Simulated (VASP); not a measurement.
# Hf2N (P4_2/mnm) in VASP: further runs

Hf2N is run at these levels: PBEsol; tasks: single point.

Program: VASP 6.6.1. These are calculated values, not measurements. Logs are shortened: lines on timing, memory, paths and dates and some standing lists are left out, and cuts for length are marked.

**1. The cell of the first run**

Symmetry: P4_2/mnm, No. 136, tetragonal system. Conventional cell: a = 5.368 Å, b = 5.368 Å, c = 3.141 Å, α = 90.00°, β = 90.00°, γ = 90.00°. Hf (site symmetry m2m) has 3 N at 2.21 to 2.24 Å within 2.9 Å. Within 2.9 Å of N (site symmetry mmm) lie 6 Hf at 2.21 to 2.24 Å.

**2. Single point, PBEsol**

Contents of INCAR:

```
SYSTEM = Hf2N
ALGO = Normal
EDIFF = 1E-7
ENCUT = 520
GGA = PS
ISIF = 2
ISMEAR = 0
LASPH = .True.
LCHARG = .False.
LREAL = .False.
LWAVE = .False.
NBANDS = 34
NELM = 80
PREC = Accurate
SIGMA = 0.15
```

Contents of KPOINTS:

```
k-points
0
Gamma
  10 10 16
  0 0 0
```

Contents of POSCAR:

```
Hf2N
1.0
    5.3680895700      0.0000000000      0.0000000000
    0.0000000000      5.3680895700      0.0000000000
    0.0000000000      0.0000000000      3.1407994627
Hf N
4 2
Direct
    0.2954633019      0.2954633019      0.0000000000
    0.7045366981      0.7045366981      0.0000000000
    0.7954633019      0.2045366981      0.5000000000
    0.2045366981      0.7954633019      0.5000000000
    0.0000000000      0.0000000000      0.0000000000
    0.5000000000      0.5000000000      0.5000000000
```

Potentials or basis: VASP PAW PBE potentials, release 64 (Hf_pv, N).

The run is started by

```sh
> cat potpaw_PBE.64/Hf_pv/POTCAR potpaw_PBE.64/N/POTCAR > POTCAR
> mpirun -np 1 vasp_std > vasp.out
```

OUTCAR:

```text
SYSTEM = Hf2N
   EDIFF = 1E-7
   ENCUT = 520
   GGA = PS
   ISIF = 2
   ISMEAR = 0
   LASPH = .True.
   LREAL = .False.
   NELM = 80
   PREC = Accurate

 ion  position               nearest neighbor table
   1  0.295  0.295  0.000-   6 2.21   6 2.21   5 2.24   2 3.11   4 3.15   3 3.15   4 3.15   3 3.15
                             4 3.15   4 3.15   3 3.15   3 3.15   2 3.86   2 3.86
   2  0.705  0.705  0.000-   6 2.21   6 2.21   5 2.24   1 3.11   4 3.15   3 3.15   4 3.15   3 3.15
                             3 3.15   3 3.15   4 3.15   4 3.15   1 3.86   1 3.86
   3  0.795  0.205  0.500-   5 2.21   5 2.21   6 2.24   4 3.11   1 3.15   1 3.15   2 3.15   2 3.15
                             2 3.15   2 3.15   1 3.15   1 3.15   4 3.86   4 3.86
   4  0.205  0.795  0.500-   5 2.21   5 2.21   6 2.24   3 3.11   1 3.15   1 3.15   2 3.15   2 3.15
                             1 3.15   1 3.15   2 3.15   2 3.15   3 3.86   3 3.86
   5  0.000  0.000  0.000-   3 2.21   4 2.21   3 2.21   4 2.21   1 2.24   2 2.24
   6  0.500  0.500  0.500-   1 2.21   2 2.21   1 2.21   2 2.21   3 2.24   4 2.24

  LATTYP: Found a simple tetragonal cell.
 ALAT       =     5.3680895700
 C/A-ratio  =     0.5850870075

  Lattice vectors:

 A1 = (   5.3680895700,   0.0000000000,   0.0000000000)
 A2 = (   0.0000000000,   5.3680895700,   0.0000000000)
 A3 = (   0.0000000000,   0.0000000000,   3.1407994627)

Analysis of symmetry for initial positions (statically):
=====================================================================
 Subroutine PRICEL returns:
 Original cell was already a primitive cell.

 Routine SETGRP: Setting up the symmetry group for a
 simple tetragonal supercell.

 Subroutine GETGRP returns: Found 16 space group operations
 (whereof  8 operations were pure point group operations)
 out of a pool of 16 trial point group operations.

The static configuration has the point symmetry D_2h.
 The point group associated with its full space group is D_4h.

Analysis of symmetry for dynamics (positions and initial velocities):
=====================================================================
 Subroutine PRICEL returns:
 Original cell was already a primitive cell.

 Routine SETGRP: Setting up the symmetry group for a
 simple tetragonal supercell.

 Subroutine GETGRP returns: Found 16 space group operations
 (whereof  8 operations were pure point group operations)
 out of a pool of 16 trial point group operations.

The dynamic configuration has the point symmetry D_2h.
 The point group associated with its full space group is D_4h.

 Subroutine INISYM returns: Found 16 space group operations
 (whereof  8 operations are pure point group operations),
 and found     1 'primitive' translations

----------------------------------------------------------------------------------------

                                     Primitive cell

  volume of cell :      90.5065

  direct lattice vectors                    reciprocal lattice vectors
     5.368089570  0.000000000  0.000000000     0.186286012  0.000000000  0.000000000
     0.000000000  5.368089570  0.000000000     0.000000000  0.186286012  0.000000000
     0.000000000  0.000000000  3.140799463     0.000000000  0.000000000  0.318390274

  length of vectors
     5.368089570  5.368089570  3.140799463     0.186286012  0.186286012  0.318390274

  position of ions in fractional coordinates (direct lattice)
     0.295463302  0.295463302  0.000000000
     0.704536698  0.704536698  0.000000000
     0.795463302  0.204536698  0.500000000
     0.204536698  0.795463302  0.500000000
     0.000000000  0.000000000  0.000000000
     0.500000000  0.500000000  0.500000000

  ion indices of the primitive-cell ions
   primitive index   ion index
                 1           1
                 2           2
                 3           3
                 4           4
                 5           5
                 6           6

----------------------------------------------------------------------------------------

 KPOINTS: k-points

Automatic generation of k-mesh.
 Grid dimensions read from file:
 generate k-points for:   10   10   16

 Generating k-lattice:

  Cartesian coordinates                     Fractional coordinates (reciprocal lattice)
     0.018628601  0.000000000  0.000000000     0.100000000  0.000000000  0.000000000
     0.000000000  0.018628601  0.000000000     0.000000000  0.100000000  0.000000000
     0.000000000  0.000000000  0.019899392     0.000000000  0.000000000  0.062500000

  Length of vectors
     0.018628601  0.018628601  0.019899392

  Shift w.r.t. Gamma in fractional coordinates (k-lattice)
     0.000000000  0.000000000  0.000000000

 Subroutine IBZKPT returns following result:
 ===========================================

 Found    189 irreducible k-points:

 Following reciprocal coordinates:
            Coordinates               Weight
  0.000000  0.000000  0.000000      1.000000
  0.100000  0.000000  0.000000      4.000000
  0.200000  0.000000  0.000000      4.000000
  0.300000  0.000000  0.000000      4.000000
  0.400000  0.000000  0.000000      4.000000
  0.500000  0.000000  0.000000      2.000000
[... 16 lines left out ...]
  0.100000  0.000000  0.062500      8.000000
  0.200000  0.000000  0.062500      8.000000
 [... further k-points ...]
   k-points           NKPTS =    189   k-points in BZ     NKDIM =    189   number of bands    NBANDS=     34
   number of dos      NEDOS =    301   number of ions     NIONS =      6
   total plane-waves  NPLWV =  38400
   dimension x,y,z NGX =    40 NGY =   40 NGZ =   24
   dimension x,y,z NGXF=    80 NGYF=   80 NGZF=   48
   ions per type =               4   2
   NGX,Y,Z   is equivalent  to a cutoff of  12.39, 12.39, 12.70 a.u.
   NGXF,Y,Z  is equivalent  to a cutoff of  24.78, 24.78, 25.41 a.u.
 SYSTEM =  Hf2N
   PREC   = accura    normal or accurate (medium, high low for compatibility)
   ISTART =      0    job   : 0-new  1-cont  2-samecut
   ICHARG =      2    charge: 1-file 2-atom 10-const
   ISPIN  =      1    spin polarized calculation?
   LNONCOLLINEAR =      F non collinear calculations
   LSORBIT =      F    spin-orbit coupling
   LASPH  =      T    aspherical Exc in radial PAW
   ENCUT  =  520.0 eV  38.22 Ry    6.18 a.u.   9.98  9.98  5.84*2*pi/ulx,y,z
   NELM   =     80;   NELMIN=  2; NELMDL= -5     # of ELM steps
   EDIFF  = 0.1E-06   stopping-criterion for ELM
   LREAL  =      F    real-space projection
   EDIFFG = 0.1E-05   stopping-criterion for IOM
   NSW    =      0    number of steps for IOM
   IBRION =     -1    ionic relax: 0-MD 1-quasi-New 2-CG
   NFREE  =      0    steps in history (QN), initial steepest desc. (CG)
   ISIF   =      2    stress and relaxation
   ISYM   =      2    0-nonsym 1-usesym 2-fastsym
   POTIM  = 0.5000    time-step for ionic-motion
   TEBEG  =    0.0;   TEEND  =   0.0 temperature during run
   PSTRESS=    0.0 pullay stress
   NELECT =      50.0000    total number of electrons
   NUPDOWN=      -1.0000    fix difference up-down
   EMIN   =  10.00;   EMAX   =-10.00  energy-range for DOS
   EFERMI =   0.00;   METHOD = LEGACY
   ISMEAR =     0;   SIGMA  =   0.15  broadening in eV -4-tet -1-fermi 0-gaus
   EFERMI_NEDOS =   21; number of points for ismear=-14 and -15
   IALGO  =     38    algorithm
   IMIX   =      4    mixing-type and parameters
     AMIX     =   0.40;   BMIX     =  1.00
     AMIX_MAG =   1.60;   BMIX_MAG =  1.00
  volume/ion in A,a.u.               =      15.08       101.79
  Fermi-wavevector in a.u.,A,eV,Ry     =   1.343296  2.538461 24.550939  1.804443
  Thomas-Fermi vector in A             =   2.471381
   LORBIT       =      0    0 simple, 1 ext, 2 COOP (PROOUT), +10 PAW based schemes
   GGA     = PS    functional components
   LHFCALC =     F    Hartree Fock is set to
   AEXX    =    0.0000 exact exchange contribution
   IVDW    =     0    specifies the selected vdW correction
   LEPSILON=     F    determine dielectric tensor
   LRPA    =     F    only Hartree local field effects (RPA)
 non-spin polarized calculation
 Gauss-broadening in eV      SIGMA  =   0.15
  energy-cutoff  :      520.00
  volume of cell :       90.51
 maximum number of plane-waves:      2464
 NGX is ok and might be reduce to    40

 number of electron      49.9999992 magnetization

 Free energy of the ion-electron system (eV)
  ---------------------------------------------------
  ext. energy  EPLUGINS =         0.00000000
  ---------------------------------------------------
  free energy    TOTEN  =       -67.41734308 eV

  energy without entropy =      -67.38872566  energy(sigma->0) =      -67.40303437

 E-fermi :   5.8750     XC(G=0): -12.1572

 val. band max:        5.8709931736   @ k =   0.3000   0.2000   0.3125
 cond. band min:       5.8763759675   @ k =   0.4000   0.1000   0.2500
 fundamental gap:      0.0053827939
 Fermi energy:         5.8749844874

 k-point     1 :       0.0000    0.0000    0.0000
  band No.  band energies     occupation
      1     -25.2388      2.00000
      2     -24.7468      2.00000
      3     -24.6894      2.00000
      4     -24.6894      2.00000
      5     -24.3522      2.00000
      6     -24.2776      2.00000
[... 26 lines left out ...]
     33       8.8797      0.00000
     34       9.0083      0.00000

 k-point     2 :       0.1000    0.0000    0.0000
  band No.  band energies     occupation
      1     -25.2245      2.00000
      2     -24.7435      2.00000
      3     -24.7050      2.00000
      4     -24.6675      2.00000
      5     -24.3473      2.00000
      6     -24.2759      2.00000
[... 26 lines left out ...]
     33       8.8725      0.00000
     34       9.2981      0.00000

 k-point     3 :       0.2000    0.0000    0.0000
  band No.  band energies     occupation
      1     -25.1836      2.00000
      2     -24.7480      2.00000
      3     -24.7227      2.00000
      4     -24.6138      2.00000
      5     -24.3329      2.00000
      6     -24.2786      2.00000
[... 26 lines left out ...]
     33       8.9579      0.00000
     34       9.6838      0.00000

 k-point     4 :       0.3000    0.0000    0.0000
  band No.  band energies     occupation
      1     -25.1216      2.00000
      2     -24.8105      2.00000
      3     -24.6755      2.00000
      4     -24.5412      2.00000
      5     -24.3135      2.00000
      6     -24.3102      2.00000
[... 26 lines left out ...]
     33       9.2363      0.00000
     34      10.1114      0.00000

 k-point     5 :       0.4000    0.0000    0.0000
  band No.  band energies     occupation
      1     -25.0463      2.00000
      2     -24.8850      2.00000
      3     -24.6013      2.00000
      4     -24.4587      2.00000
      5     -24.4011      2.00000
      6     -24.3001      2.00000
[... 621 lines left out ...]
 k-point    22 :       0.0000    0.0000    0.0625
  band No.  band energies     occupation
      1     -25.2278      2.00000
      2     -24.7385      2.00000
      3     -24.6816      2.00000
      4     -24.6816      2.00000
      5     -24.3696      2.00000
      6     -24.2832      2.00000
[... 26 lines left out ...]
     33       8.8936      0.00000
     34       9.1619      0.00000

 k-point    23 :       0.1000    0.0000    0.0625
  band No.  band energies     occupation
      1     -25.2137      2.00000
      2     -24.7355      2.00000
      3     -24.6972      2.00000
      4     -24.6609      2.00000
      5     -24.3639      2.00000
      6     -24.2817      2.00000
[... 26 lines left out ...]
     33       8.8711      0.00000
     34       9.4092      0.00000

 k-point    24 :       0.2000    0.0000    0.0625
  band No.  band energies     occupation
      1     -25.1732      2.00000
      2     -24.7403      2.00000
      3     -24.7160      2.00000
      4     -24.6105      2.00000
      5     -24.3470      2.00000
      6     -24.2852      2.00000
[... 26 lines left out ...]
     33       9.0382      0.00000
     34       9.7969      0.00000

 [... further k-points ...]

------------------------ aborting loop because EDIFF is reached ----------------------------------------

  FORCE on cell =-STRESS in cart. coord.  units (eV):
  Direction    XX          YY          ZZ          XY          YZ          ZX
  --------------------------------------------------------------------------------------
  -------------------------------------------------------------------------------------
  Total       -2.6017136     -2.6017136      4.4000667      0.0000000      0.0000000      0.0000000
  in kB      -46.0564397    -46.0564397     77.8915110      0.0000000      0.0000000      0.0000000
  external PRESSURE =      -4.7404561 kB  Pullay stress =       0.0000000 kB

 VOLUME and BASIS-vectors are now :
 -----------------------------------------------------------------------------
  energy-cutoff  :      520.00
  volume of cell :       90.51
      direct lattice vectors                 reciprocal lattice vectors
     5.368089570  0.000000000  0.000000000     0.186286012  0.000000000  0.000000000
     0.000000000  5.368089570  0.000000000     0.000000000  0.186286012  0.000000000
     0.000000000  0.000000000  3.140799463     0.000000000  0.000000000  0.318390274

 POSITION                                       TOTAL-FORCE (eV/Angst)
 -----------------------------------------------------------------------------------
      1.58607      1.58607      0.00000         0.043192      0.043192      0.000000
      3.78202      3.78202      0.00000        -0.043192     -0.043192     -0.000000
      4.27012      1.09797      1.57040         0.043192     -0.043192     -0.000000
      1.09797      4.27012      1.57040        -0.043192      0.043192      0.000000
      0.00000      0.00000      0.00000        -0.000000      0.000000      0.000000
      2.68404      2.68404      1.57040        -0.000000      0.000000      0.000000
 -----------------------------------------------------------------------------------
    total drift:                                0.000000      0.000000      0.000000

  FREE ENERGIE OF THE ION-ELECTRON SYSTEM (eV)
  ---------------------------------------------------
  free  energy   TOTEN  =       -67.4173430841 eV

  energy  without entropy=      -67.3887256624  energy(sigma->0) =      -67.40303437
```

Run time: 3.1 min. Hardware: 1 thread of Intel Xeon 6975P-C (Granite Rapids), shared host; peak memory 0.52 GiB.

Results:

```yaml
Free_energy: -67.4173 eV
Pressure: -0.5 GPa
Largest_force: 0.061 eV/Å
Band_gap_on_the_k_mesh: zero (bands 25 and 26 overlap by 2.63 eV)
```

Forces in eV/Å, atoms in the order of the input:
```
Hf   0.043  0.043  0.000
Hf  -0.043 -0.043  0.000
Hf   0.043 -0.043  0.000
Hf  -0.043  0.043  0.000
N    0.000  0.000  0.000
N    0.000  0.000  0.000
```

Stress tensor (GPa, compression positive):
```
-4.61  0.00  0.00
 0.00 -4.61  0.00
 0.00  0.00  7.79
```

Levels at points of the mesh, in eV from the Fermi level:
```csv
k point,band 22,band 23,band 24,band 25,band 26,band 27,band 28,band 29
"(0.00, 0.00, 0.00)",-2.20,-0.20,0.57,1.03,1.03,1.37,1.47,2.09
"(0.50, 0.00, 0.00)",-2.59,-1.12,-1.12,1.41,1.41,1.72,1.72,2.26
"(0.50, 0.50, 0.00)",-1.86,-1.52,-1.52,1.08,1.08,1.41,1.41,1.68
"(0.00, 0.00, 0.50)",-1.34,-1.32,-1.32,-1.21,-1.21,2.03,2.03,3.63
"(0.50, 0.00, 0.50)",-1.99,-1.09,-1.09,-0.89,-0.89,1.72,1.72,3.75
"(0.50, 0.50, 0.50)",-1.64,-0.98,-0.98,-0.43,-0.43,1.25,1.25,2.86
```

Caveat: the stress differs along the axes, from -5 to 8 GPa; the PAW data sets were made with another functional, which shifts forces and pressure a little; spin-orbit coupling is left out, which moves the levels of the heavy elements.

**3. Single point, PBEsol**

Contents of INCAR:

```
SYSTEM = Hf2N
PREC     = Accurate       ! precision mode
ENCUT    = 520            ! plane-wave cutoff, eV
EDIFF    = 1E-7           ! SCF threshold, eV
ISMEAR   = 0              ! smearing method
SIGMA    = 0.15           ! smearing width, eV
LREAL    = .False.        ! projectors in reciprocal space
LASPH    = .True.         ! aspherical terms in the spheres
NELM     = 80             ! most SCF steps
ALGO     = Normal         ! electronic algorithm
ISIF     = 2              ! what is computed and relaxed
LWAVE    = .False.        ! write WAVECAR
LCHARG   = .True.         ! write CHGCAR
GGA      = PS             ! functional
LELF     = .True.         ! ELF
LVHAR    = .True.       
NBANDS   = 34             ! bands
```

Contents of KPOINTS:

```
Automatic mesh
0
Gamma
  10 10 16
  0 0 0
```

Edit POSCAR of step 2 so:

```diff
@@ -2,5 +2,5 @@
 1.0
-    5.3680895700      0.0000000000      0.0000000000
-    0.0000000000      5.3680895700      0.0000000000
-    0.0000000000      0.0000000000      3.1407994627
+    5.2101120689      0.0000000000      0.0000000000
+    0.0000000000      5.2101120689      0.0000000000
+    0.0000000000      0.0000000000      3.3341534618
 Hf N
```

Potentials or basis: VASP PAW PBE potentials, release 64 (Hf_pv, N).

The run is started by

```sh
> cat potpaw_PBE.64/Hf_pv/POTCAR potpaw_PBE.64/N/POTCAR > POTCAR
> mpirun -np 1 vasp_std > vasp.out
```

Run time: 3.4 min. Hardware: 1 thread of Intel Xeon 6975P-C (Granite Rapids), shared host; peak memory 0.53 GiB.

It converged, with:

- Free energy: -67.3782 eV
- Pressure: -1.0 GPa
- Largest force: 0.074 eV/Å
- Band gap on the k mesh: zero (bands 25 and 26 overlap by 2.63 eV)

Forces on the atoms (eV/Å):
```
Hf  -0.052 -0.052  0.000
Hf   0.052  0.052  0.000
Hf  -0.052  0.052  0.000
Hf   0.052 -0.052  0.000
N    0.000  0.000  0.000
N    0.000  0.000  0.000
```

Stress tensor (GPa, compression positive):
```
  3.59   0.00   0.00
  0.00   3.59   0.00
  0.00   0.00 -10.30
```

Levels at points of the mesh, in eV from the Fermi level:
```tsv
k point	band 23	band 24	band 25	band 26	band 27	band 28
(0.00, 0.00, 0.00)	0.02	0.58	1.06	1.21	1.21	1.44
(0.50, 0.00, 0.00)	-1.04	-1.04	1.43	1.43	1.45	1.45
(0.50, 0.50, 0.00)	-1.37	-1.37	0.98	0.98	1.61	1.61
(0.00, 0.00, 0.50)	-1.30	-1.30	-1.19	-1.19	2.35	2.35
(0.50, 0.00, 0.50)	-1.25	-1.25	-0.99	-0.99	1.83	1.83
(0.50, 0.50, 0.50)	-0.74	-0.74	-0.69	-0.69	1.37	1.37
```

Caveat: the stress differs along the axes, from -10 to 4 GPa; the PAW data sets were made with another functional, which shifts forces and pressure a little; spin-orbit coupling is left out, which moves the levels of the heavy elements.
